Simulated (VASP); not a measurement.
Input of a VASP 6.6.1 run:

Contents of POSCAR:

```
Pt
1.0
    0.0000000000      1.8882835822      1.8882835822
    1.8882835822      0.0000000000      1.8882835822
    1.8882835822      1.8882835822      0.0000000000
Pt
1
Direct
    0.0000000000      0.0000000000      0.0000000000
```

The input INCAR.step1:

```
PREC = Accurate
ENCUT = 550
ISMEAR = -1
SIGMA = 0.08
LREAL = False
LASPH = True
NELM = 120
NBANDS = 11
GGA = PE
ALGO = Normal
EDIFF = 1E-5
LWAVE = True
LCHARG = False
GGA_COMPAT = False
```

INCAR.step2

```
PREC = Accurate
ENCUT = 550
EDIFF = 1E-6
ISMEAR = -1
SIGMA = 0.08
LREAL = False
LASPH = True
NELM = 120
ALGO = Normal
ISIF = 2
LWAVE = False
LCHARG = True
METAGGA = R2SCAN
LMIXTAU = True
LELF = True
LVHAR = True
NBANDS = 11
ISTART = 1
GGA_COMPAT = False
```

KPOINTS

```
regular mesh
0
Gamma
  17 17 17
```

Potentials or basis: VASP PAW PBE potentials, release 64 (Pt).

Command:

```bash
$ cat potpaw_PBE.64/Pt/POTCAR > POTCAR
$ cp INCAR.step1 INCAR
$ mpirun -np 1 vasp_std > vasp.out
$ cp INCAR.step2 INCAR
$ mpirun -np 1 vasp_std > vasp.out
```

**Question.** Predict the pressure.

**Answer.** 50.5 GPa.

**Question.** Estimate the band gap on the k mesh.

**Answer.** Zero (bands 5 and 6 overlap by 2.82 eV).

Caveat: the cell stands under pressure; the PAW data sets were made with another functional, which shifts forces and pressure a little; spin-orbit coupling is left out, which moves the levels of the heavy elements.

The r2SCAN single point behind this took 87 s of wall time on one MPI rank of AMD EPYC (Zen 3). The host was shared with other jobs, which can slow a run.
